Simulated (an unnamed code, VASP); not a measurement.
## One calculation of HC12, two programs

Contents of INCAR:

```
SYSTEM = HC12
ALGO = Normal
DIPOL = 0.5 0.5 0.302
EDIFF = 1E-7
ENCUT = 520
GGA = PE
IDIPOL = 3
ISIF = 2
ISMEAR = 0
ISPIN = 2
IVDW = 12
KPAR = 4
LASPH = .True.
LCHARG = .False.
LDIPOL = .True.
LORBIT = 11
LREAL = .False.
LWAVE = .False.
MAGMOM = 0 0 0 0 0 0 0 0 0 0 0 0 1
NBANDS = 40
NELM = 150
PREC = Accurate
SIGMA = 0.05
```

KPOINTS

```
k-points
0
Gamma
  6 7 1
  0 0 0
```

Contents of POSCAR:

```
HC12
1.0
    4.9311586502      0.0000000000      0.0000000000
    0.0000000000      4.0098697767      0.0000000000
    0.0000000000      0.0000000000     21.6014232414
C H
12 1
Direct
    0.2500000000      0.3776970832      0.1851729840
    0.7500000000      0.3776970832      0.1851729840
    0.0000000000      0.4720802753      0.2130426460
    0.5000000000      0.4720802753      0.2130426460
    0.0000000000      0.6609562027      0.2688143161
    0.5000000000      0.6609562027      0.2688143161
    0.2500000000      0.7503681903      0.2962457608
    0.7500000000      0.7503681903      0.2962457608
    0.2500000000      0.9412921293      0.3552728042
    0.7500000000      0.9412921293      0.3552728042
    0.0000000000      0.0234303656      0.3796705036
    0.5000000000      0.0234303656      0.3796705036
    0.0833333333      0.0234303656      0.5231795662
```

Input for the unnamed code:

```yaml
crystal:
  lattice:
    - [4.9311586502, 0.0, 0.0]
    - [0.0, 4.0098697767, 0.0]
    - [0.0, 0.0, 21.6014232414]
  atoms:
    - { symbol: C, position: [0.25, 0.3776970832, 0.185172984] }
    - { symbol: C, position: [0.75, 0.3776970832, 0.185172984] }
    - { symbol: C, position: [0.0, 0.4720802753, 0.213042646] }
    - { symbol: C, position: [0.5, 0.4720802753, 0.213042646] }
    - { symbol: C, position: [0.0, 0.6609562027, 0.2688143161] }
    - { symbol: C, position: [0.5, 0.6609562027, 0.2688143161] }
    - { symbol: C, position: [0.25, 0.7503681903, 0.2962457608] }
    - { symbol: C, position: [0.75, 0.7503681903, 0.2962457608] }
    - { symbol: C, position: [0.25, 0.9412921293, 0.3552728042] }
    - { symbol: C, position: [0.75, 0.9412921293, 0.3552728042] }
    - { symbol: C, position: [0.0, 0.0234303656, 0.3796705036] }
    - { symbol: C, position: [0.5, 0.0234303656, 0.3796705036] }
    - { symbol: H, position: [0.0833333333, 0.0234303656, 0.5231795662], spin: 1.0 }
basis:
  ecutwfc: 420
kpoints:
  mp_grid: { grid: [6, 7, 1] }
hamiltonian:
  xc: pbe
  pseudopotentials: { kind: paw, paw: { folder: soft_1 } }
  dispersion: d3bj
scf:
  occupations: { method: gaussian, width: 0.05 }
output:
  forces: true
  eigenvalues: true
  populations: true
magnetization:
  spin_polarized: true
efield:
  axis: 3
  dipole_correction: true
  ramp_width: 0.04
```

Alike in both runs: task single point; functional PBE; dispersion D3(BJ); k mesh 6 × 7 × 1; occupations gaussian, width 0.05 eV; collinear spin.

|  | VASP | unnamed code |
| --- | --- | --- |
| version | VASP 6.6.1 | unnamed code |
| potentials or method | VASP PAW PBE potentials, release 64 (C, H) | scalar-relativistic, plane waves, PAW |
| plane-wave cutoff (eV) | 520 | 420 |
| valence electrons in the cell | 49 | 49 |

```tsv
	VASP	unnamed code	unnamed code less VASP
rms of the force components (eV/Å)	1.021	1.065	+0.0435
net moment per atom (μB)	0.08	0.08	-0.004
size of the moment on the site where the two differ most (μB)	0.37	0.86	+0.490
```

Site moments also hang on the region over which each program counts them. Atom by atom the forces differ by 0.122 eV/Å (rms over components).

How long it took:

- unnamed code: 77 s of wall time on 2 threads of an Arm Neoverse V2, started by `dft run input.yaml --threads 2 --pin off --max-ram 6144MiB --backend cpu --events-out ev --progress --plain --runs-dir out`.

Each time is that of a single run on a shared host, so it is rough. A run may also have computed things that aren't shown. The unnamed code was a development build. These times show the scale of the cost.
